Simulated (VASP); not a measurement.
# Ag2HgPb4 (P-42m) in VASP: a series of runs, part 2 of 2

VASP 6.6.1.

## 3. Single point, PBE

Contents of INCAR:

```
SYSTEM = Ag2HgPb4
PREC = Accurate
ENCUT = 500
EDIFF = 1E-6
ISMEAR = -1
SIGMA = 0.1
LREAL = .False.
LASPH = .True.
NELM = 120
ALGO = Normal
ISIF = 2
LWAVE = .False.
LCHARG = .False.
GGA = PE
NBANDS = 54
GGA_COMPAT = .False.
```

Contents of KPOINTS:

```
Automatic mesh
0
Gamma
  3 3 3
  0 0 0
```

Contents of POSCAR:

```
Ag2HgPb4
1.0
    5.8126280000      0.0000000000      0.0000000000
    0.0000000000      5.8126280000      0.0000000000
    0.0000000000      0.0000000000      5.8126280000
Hg Ag Pb
1 2 4
Direct
    0.0000000000      0.0000000000      0.0000000000
    0.0000000000      0.5000000000      0.5000000000
    0.5000000000      0.0000000000      0.5000000000
    0.2700000000      0.2700000000      0.2250000000
    0.2700000000      0.7300000000      0.7750000000
    0.7300000000      0.7300000000      0.2250000000
    0.7300000000      0.2700000000      0.7750000000
```

Potentials or basis: VASP PAW PBE potentials, release 64 (Hg, Ag, Pb_d).

Command:

```
$ cat potpaw_PBE.64/Hg/POTCAR potpaw_PBE.64/Ag/POTCAR potpaw_PBE.64/Pb_d/POTCAR > POTCAR
$ mpirun -np 1 vasp_std > vasp.out
```

OUTCAR:

```text
SYSTEM = Ag2HgPb4
   PREC = Accurate
   ENCUT = 500
   EDIFF = 1E-6
   ISMEAR = -1
   LREAL = .False.
   LASPH = .True.
   NELM = 120
   ISIF = 2
   GGA = PE

 ion  position               nearest neighbor table
   1  0.000  0.000  0.000-   4 2.58   5 2.58   6 2.58   7 2.58
   2  0.000  0.500  0.500-   4 2.61   5 2.61   6 2.61   7 2.61
   3  0.500  0.000  0.500-   4 2.61   5 2.61   6 2.61   7 2.61
   4  0.270  0.270  0.225-   1 2.58   2 2.61   3 2.61   5 3.74   7 3.74   6 3.78   5 4.09   7 4.09
                             6 4.12   6 4.12
   5  0.270  0.730  0.775-   1 2.58   2 2.61   3 2.61   4 3.74   6 3.74   7 3.78   4 4.09   6 4.09
                             7 4.12   7 4.12
   6  0.730  0.730  0.225-   1 2.58   2 2.61   3 2.61   5 3.74   7 3.74   4 3.78   5 4.09   7 4.09
                             4 4.12   4 4.12
   7  0.730  0.270  0.775-   1 2.58   2 2.61   3 2.61   4 3.74   6 3.74   5 3.78   4 4.09   6 4.09
                             5 4.12   5 4.12

  LATTYP: Found a simple cubic cell.
 ALAT       =     5.8126280000

  Lattice vectors:

 A1 = (   5.8126280000,   0.0000000000,   0.0000000000)
 A2 = (   0.0000000000,   5.8126280000,   0.0000000000)
 A3 = (   0.0000000000,   0.0000000000,   5.8126280000)

Analysis of symmetry for initial positions (statically):
=====================================================================
 Subroutine PRICEL returns:
 Original cell was already a primitive cell.

 Routine SETGRP: Setting up the symmetry group for a
 simple cubic supercell.

 Subroutine GETGRP returns: Found  8 space group operations
 (whereof  8 operations were pure point group operations)
 out of a pool of 48 trial point group operations.

The static configuration has the point symmetry D_2d.

Analysis of symmetry for dynamics (positions and initial velocities):
=====================================================================
 Subroutine PRICEL returns:
 Original cell was already a primitive cell.

 Routine SETGRP: Setting up the symmetry group for a
 simple cubic supercell.

 Subroutine GETGRP returns: Found  8 space group operations
 (whereof  8 operations were pure point group operations)
 out of a pool of 48 trial point group operations.

The dynamic configuration has the point symmetry D_2d.

 Subroutine INISYM returns: Found  8 space group operations
 (whereof  8 operations are pure point group operations),
 and found     1 'primitive' translations

----------------------------------------------------------------------------------------

                                     Primitive cell

  volume of cell :     196.3892

  direct lattice vectors                    reciprocal lattice vectors
     5.812628000  0.000000000  0.000000000     0.172039222  0.000000000  0.000000000
     0.000000000  5.812628000  0.000000000     0.000000000  0.172039222  0.000000000
     0.000000000  0.000000000  5.812628000     0.000000000  0.000000000  0.172039222

  length of vectors
     5.812628000  5.812628000  5.812628000     0.172039222  0.172039222  0.172039222

  position of ions in fractional coordinates (direct lattice)
     0.000000000  0.000000000  0.000000000
     0.000000000  0.500000000  0.500000000
     0.500000000  0.000000000  0.500000000
     0.270000000  0.270000000  0.225000000
     0.270000000  0.730000000  0.775000000
[... 41 lines left out ...]
  0.000000  0.000000  0.000000      1.000000
  0.333333  0.000000  0.000000      4.000000
  0.000000  0.000000  0.333333      2.000000
  0.333333  0.333333  0.000000      4.000000
  0.000000  0.333333  0.333333      8.000000
  0.333333  0.333333  0.333333      8.000000
   k-points           NKPTS =      6   k-points in BZ     NKDIM =      6   number of bands    NBANDS=     54
   number of dos      NEDOS =    301   number of ions     NIONS =      7
   total plane-waves  NPLWV =  74088
   dimension x,y,z NGX =    42 NGY =   42 NGZ =   42
   dimension x,y,z NGXF=    84 NGYF=   84 NGZF=   84
   ions per type =               1   2   4
   NGX,Y,Z   is equivalent  to a cutoff of  12.01, 12.01, 12.01 a.u.
   NGXF,Y,Z  is equivalent  to a cutoff of  24.02, 24.02, 24.02 a.u.
 SYSTEM =  Ag2HgPb4
   PREC   = accura    normal or accurate (medium, high low for compatibility)
   ISTART =      0    job   : 0-new  1-cont  2-samecut
   ICHARG =      2    charge: 1-file 2-atom 10-const
   ISPIN  =      1    spin polarized calculation?
   LNONCOLLINEAR =      F non collinear calculations
   LSORBIT =      F    spin-orbit coupling
   LASPH  =      T    aspherical Exc in radial PAW
   ENCUT  =  500.0 eV  36.75 Ry    6.06 a.u.  10.60 10.60 10.60*2*pi/ulx,y,z
   NELM   =    120;   NELMIN=  2; NELMDL= -5     # of ELM steps
   EDIFF  = 0.1E-05   stopping-criterion for ELM
   LREAL  =      F    real-space projection
   EDIFFG = 0.1E-04   stopping-criterion for IOM
   NSW    =      0    number of steps for IOM
   IBRION =     -1    ionic relax: 0-MD 1-quasi-New 2-CG
   NFREE  =      0    steps in history (QN), initial steepest desc. (CG)
   ISIF   =      2    stress and relaxation
   ISYM   =      2    0-nonsym 1-usesym 2-fastsym
   POTIM  = 0.5000    time-step for ionic-motion
   TEBEG  =    0.0;   TEEND  =   0.0 temperature during run
   PSTRESS=    0.0 pullay stress
   NELECT =      90.0000    total number of electrons
   NUPDOWN=      -1.0000    fix difference up-down
   EMIN   =  10.00;   EMAX   =-10.00  energy-range for DOS
   EFERMI =   0.00;   METHOD = LEGACY
   ISMEAR =    -1;   SIGMA  =   0.10  broadening in eV -4-tet -1-fermi 0-gaus
   EFERMI_NEDOS =   21; number of points for ismear=-14 and -15
   IALGO  =     38    algorithm
   IMIX   =      4    mixing-type and parameters
     AMIX     =   0.40;   BMIX     =  1.00
     AMIX_MAG =   1.60;   BMIX_MAG =  1.00
  volume/ion in A,a.u.               =      28.06       189.33
  Fermi-wavevector in a.u.,A,eV,Ry     =   1.262166  2.385148 21.674938  1.593063
  Thomas-Fermi vector in A             =   2.395588
   LORBIT       =      0    0 simple, 1 ext, 2 COOP (PROOUT), +10 PAW based schemes
   GGA     = PE    functional components
   LHFCALC =     F    Hartree Fock is set to
   AEXX    =    0.0000 exact exchange contribution
   IVDW    =     0    specifies the selected vdW correction
   LEPSILON=     F    determine dielectric tensor
   LRPA    =     F    only Hartree local field effects (RPA)
 non-spin polarized calculation
  energy-cutoff  :      500.00
  volume of cell :      196.39
 maximum number of plane-waves:      5017
 NGX is ok and might be reduce to    42

 number of electron      90.0000021 magnetization

 Free energy of the ion-electron system (eV)
  ---------------------------------------------------
  ext. energy  EPLUGINS =         0.00000000
  ---------------------------------------------------
  free energy    TOTEN  =       -14.33563179 eV

  energy without entropy =      -14.20626614  energy(sigma->0) =      -14.27094897

 E-fermi :   5.9271     XC(G=0):  -9.9822

 val. band max:        5.8896264990   @ k =   0.0000   0.0000   0.0000
 cond. band min:       5.9340114065   @ k =   0.0000   0.3333   0.3333
 fundamental gap:      0.0443849075
 Fermi energy:         5.9271247470

 k-point     1 :       0.0000    0.0000    0.0000
  band No.  band energies     occupation
      1     -11.3870      2.00000
      2     -11.3218      2.00000
      3     -11.3036      2.00000
      4     -11.2909      2.00000
      5     -11.2909      2.00000
      6     -11.2428      2.00000
[... 331 lines left out ...]
     53      11.1918      0.00000
     54      11.2573      0.00000

------------------------ aborting loop because EDIFF is reached ----------------------------------------

  FORCE on cell =-STRESS in cart. coord.  units (eV):
  Direction    XX          YY          ZZ          XY          YZ          ZX
  --------------------------------------------------------------------------------------
  -------------------------------------------------------------------------------------
  Total       18.6933382     18.6933382     18.1060390      0.0000000      0.0000000      0.0000000
  in kB      152.5035160    152.5035160    147.7122271      0.0000000      0.0000000      0.0000000
  external PRESSURE =     150.9064197 kB  Pullay stress =       0.0000000 kB

 VOLUME and BASIS-vectors are now :
 -----------------------------------------------------------------------------
  energy-cutoff  :      500.00
  volume of cell :      196.39
      direct lattice vectors                 reciprocal lattice vectors
     5.812628000  0.000000000  0.000000000     0.172039222  0.000000000  0.000000000
     0.000000000  5.812628000  0.000000000     0.000000000  0.172039222  0.000000000
     0.000000000  0.000000000  5.812628000     0.000000000  0.000000000  0.172039222

 POSITION                                       TOTAL-FORCE (eV/Angst)
 -----------------------------------------------------------------------------------
      0.00000      0.00000      0.00000         0.000000      0.000000      0.000000
      0.00000      2.90631      2.90631         0.000000      0.000000      0.000000
      2.90631      0.00000      2.90631         0.000000      0.000000      0.000000
      1.56941      1.56941      1.30784         1.944992      1.944992     -0.373079
      1.56941      4.24322      4.50479         1.944992     -1.944992      0.373079
      4.24322      4.24322      1.30784        -1.944992     -1.944992     -0.373079
      4.24322      1.56941      4.50479        -1.944992      1.944992      0.373079
 -----------------------------------------------------------------------------------
    total drift:                                0.000000      0.000000      0.000000

  FREE ENERGIE OF THE ION-ELECTRON SYSTEM (eV)
  ---------------------------------------------------
  free  energy   TOTEN  =       -14.3356317872 eV

  energy  without entropy=      -14.2062661437  energy(sigma->0) =      -14.27094897
```

Run time: 84 s. Hardware: 1 thread of Intel Xeon 8481C, shared host; peak memory 0.28 GiB.

What came out:

* Free energy: -14.3356 eV
* Pressure: 15.1 GPa
* Largest force: 2.776 eV/Å
* Band gap on the k mesh: zero (bands 45 and 46 overlap by 1.04 eV)

Forces on the atoms (eV/Å):
```
Hg   0.000  0.000  0.000
Ag   0.000  0.000  0.000
Ag   0.000  0.000  0.000
Pb   1.945  1.945 -0.373
Pb   1.945 -1.945  0.373
Pb  -1.945 -1.945 -0.373
Pb  -1.945  1.945  0.373
```

Levels at points of the mesh, in eV from the Fermi level:
| k point | band 41 | band 42 | band 43 | band 44 | band 45 | band 46 | band 47 | band 48 | band 49 | band 50 |
| --- | --- | --- | --- | --- | --- | --- | --- | --- | --- | --- |
| (0.00, 0.00, 0.00) | -3.16 | -2.45 | -0.39 | -0.39 | -0.04 | 0.08 | 0.44 | 0.44 | 3.29 | 3.40 |

Caveat: the k points lie up to 0.36 Å⁻¹ apart, too coarse for converged energies and pressures of a metal; spin-orbit coupling is left out, which moves the levels of the heavy elements; forces of over 1 eV/Å act on the atoms, so gaps and moduli don't describe the material at rest.

## 4. Single point, PBE+U

Contents of INCAR:

```
  PREC = Accurate
  ENCUT = 500
  EDIFF = 1E-6
  ISMEAR = -1
  SIGMA = 0.1
  LREAL = False
  LASPH = True
  NELM = 200
  ALGO = Normal
  ISIF = 2
  LWAVE = False
  LCHARG = True
  LMAXMIX = 4
  LDAU = True
  LDAUTYPE = 2
  LDAUL = -1 2 -1
  LDAUU = 0 2 0
  LDAUJ = 0 0 0
  LDAUPRINT = 1
  GGA = PE
  LELF = True
  LVHAR = True
  NBANDS = 54
  GGA_COMPAT = False
```

Contents of KPOINTS:

```
regular mesh
0
Gamma
  3 3 3
```

POSCAR is that of step 3.

Command:

```
$ cat potpaw_PBE.64/Hg/POTCAR potpaw_PBE.64/Ag/POTCAR potpaw_PBE.64/Pb_d/POTCAR > POTCAR
$ mpirun -np 1 vasp_std > vasp.out
```

Run time: 91 s. Hardware: 1 thread of Intel Xeon 8481C, shared host; peak memory 0.28 GiB.

The run converged. Its results:

```
Free energy            : -12.9558 eV
Pressure               : 14.9 GPa
Largest force          : 2.770 eV/Å
Band gap on the k mesh : zero (bands 45 and 46 overlap by 1.10 eV)
```

Forces in eV/Å, atoms in the order of the input:
```
Hg   0.000  0.000  0.000
Ag   0.000  0.000  0.000
Ag   0.000  0.000  0.000
Pb   1.942  1.942 -0.355
Pb   1.942 -1.942  0.355
Pb  -1.942 -1.942 -0.355
Pb  -1.942  1.942  0.355
```

Stress tensor (GPa, compression positive):
```
15.04  0.00  0.00
 0.00 15.04  0.00
 0.00  0.00 14.50
```

Levels at points of the mesh, in eV from the Fermi level:
| k point | band 43 | band 44 | band 45 | band 46 | band 47 | band 48 | band 49 | band 50 |
| --- | --- | --- | --- | --- | --- | --- | --- | --- |
| (0.00, 0.00, 0.00) | -0.36 | -0.36 | 0.01 | 0.09 | 0.47 | 0.47 | 3.30 | 3.38 |

Eigenvalues of the final occupation matrices:
```csv
site,spin,trace,eigenvalues
site 2 d,1,4.65,0.93 0.93 0.93 0.93 0.93
site 2 d,2,4.65,0.93 0.93 0.93 0.93 0.93
site 3 d,1,4.65,0.93 0.93 0.93 0.93 0.93
site 3 d,2,4.65,0.93 0.93 0.93 0.93 0.93
```

Caveat: the k points lie up to 0.36 Å⁻¹ apart, too coarse for converged energies and pressures of a metal; spin-orbit coupling is left out, which moves the levels of the heavy elements; U without spin polarisation on a metal has little footing; the U is typed as a test and isn't derived for this compound; forces of over 1 eV/Å act on the atoms, so gaps and moduli don't describe the material at rest.

The gap in the log of VASP goes by the Fermi energy; the results here count the filled bands.